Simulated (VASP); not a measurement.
Wanted: the native input for a VASP 6.6.1 run.

| Quantity | Value |
| --- | --- |
| Task | relaxation of cell and atoms |
| Functional | PBE |
| Potentials or basis | VASP PAW PBE potentials, release 64 (Zr_sv, S) |
| Cutoff | 500 eV |
| k mesh | 8 × 8 × 6 |
| Occupations | methfessel-paxton, width 0.1 eV |
| Spin | no spin polarisation |
| Dipole correction | no |
| Further INCAR settings | ALGO = Normal; EDIFF = 1e-07; IBRION = 2; EDIFFG = -0.01; NSW = 80; ISIF = 3 |

The structure of ZrS lies in POSCAR:

```
ZrS
1.0
    2.9900000000      0.0000000000      0.0000000000
    0.0000000000      2.9900000000      0.0000000000
    0.0000000000      0.0000000000      4.0365000000
Zr S
1 1
Direct
    0.0000000000      0.0000000000      0.0000000000
    0.5000000000      0.5000000000      0.5000000000
```

One way to write it, as run:

INCAR

```
PREC     = Accurate       # precision mode
ENCUT    = 500            # plane-wave cutoff, eV
EDIFF    = 1E-7           # SCF threshold, eV
ISMEAR   = 1              # smearing method
SIGMA    = 0.1            # smearing width, eV
LREAL    = False          # projectors in reciprocal space
LASPH    = True           # aspherical terms in the spheres
NELM     = 120            # most SCF steps
ALGO     = Normal         # electronic algorithm
ISIF     = 3              # what is computed and relaxed
LWAVE    = False          # write WAVECAR
LCHARG   = False          # write CHGCAR
GGA      = PE             # functional
IBRION   = 2              # ionic algorithm
NSW      = 80             # ionic steps
EDIFFG   = -0.01          # ionic threshold
GGA_COMPAT= False        
NELMIN   = 4
```

KPOINTS

```
regular mesh
0
Gamma
  8 8 6
```

Potentials or basis: VASP PAW PBE potentials, release 64 (Zr_sv, S).

Command:

```sh
$ cat potpaw_PBE.64/Zr_sv/POTCAR potpaw_PBE.64/S/POTCAR > POTCAR
$ mpirun -np 1 vasp_std > vasp.out
```

It gave:

```yaml
Relaxed_volume: 16.76 Å³/atom
Relaxed_cell: a = 3.227 Å, b = 3.227 Å, c = 3.219 Å, α = 90.00°, β = 90.00°, γ = 90.00°
Space_group_after_relaxing_to_0.05_Å: Pm-3m (No. 221)
Energy_gained_by_relaxing: 655.1 meV/atom
Ionic_steps: 9
Pressure_after_relaxing: 0.1 GPa
Band_gap_on_the_k_mesh: zero (band 9 reaches 14.79 eV, above the bottom of band 10 at 8.61 eV)
```

Run time: 3.5 min on 1 thread of AMD EPYC 7R43 64-Core Processor (Zen 3), on a shared host, peak memory 0.13 GiB.
